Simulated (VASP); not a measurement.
The system is WS2.

```
W S
1.0
     3.18710    0.00000    0.00000
    -1.59355    2.76011    0.00000
     0.00000    0.00000   12.76823
W S
2 4
Cartesian
  1.5936 0.9200 3.1921
  0.0000 1.8401 9.5762
  1.5936 0.9200 7.9944
  0.0000 1.8401 4.7738
  1.5936 0.9200 11.1579
  0.0000 1.8401 1.6103
```

- Program: VASP 6.6.1
- Task: relaxation of cell and atoms
- Functional: PBEsol
- Potentials or basis: VASP PAW PBE potentials, release 64 (W_sv, S)
- Cutoff: 600 eV
- k mesh: 12 × 12 × 2
- Occupations: gaussian, width 0.02 eV
- Spin: no spin polarisation

At the start: pressure -5.2 GPa; volume 18.72 Å³/atom.

**Question.** Where does the relaxation end?

**Answer.** Over 9 steps the energy falls by 10.4 meV/atom and the volume is 18.15 Å³/atom (-3.0 %); space group P6_3/mmc (No. 194, to 0.1 Å) before and after.

Step by step:
```
step  energy change (eV)  largest force (eV/Å)  pressure (GPa)  volume (Å³)
   1              0.0000                0.5381           -5.16       112.32
   2              0.2570                1.7214           13.61       102.80
   3             -0.0594                0.0735           -0.27       109.32
   4             -0.0594                0.0875           -0.16       109.25
   5             -0.0594                0.1010           -0.05       109.19
   6             -0.0622                0.0027            0.12       108.80
   7             -0.0622                0.0130            0.10       108.84
   8             -0.0622                0.0240           -0.20       109.01
   9             -0.0622                0.0006           -0.02       108.90
```

Final structure:
```xyz
6
Lattice="3.1471 0.0000 0.0000 -1.5735 2.7255 0.0000 0.0000 0.0000 12.6962" Properties=species:S:1:pos:R:3 pbc="T T T"
W     1.5735    0.9085    3.1741
W     0.0000    1.8170    9.5222
S     1.5735    0.9085    7.9540
S     0.0000    1.8170    4.7423
S     1.5735    0.9085   11.0904
S     0.0000    1.8170    1.6058
```

Caveat: the PAW data sets were made with another functional, which shifts forces and pressure a little; this functional lacks dispersion, which binds layers or chains, so the pressure and a relaxed spacing across them are unreliable.

Time and hardware: the PBEsol cell relaxation behind this (6 atoms in its input) took 7.9 min of wall time on one MPI rank of AMD EPYC 9R45 (Zen 5). The command was `mpirun -np 1 vasp_std > vasp.out`. The host was shared, so the time is rough.
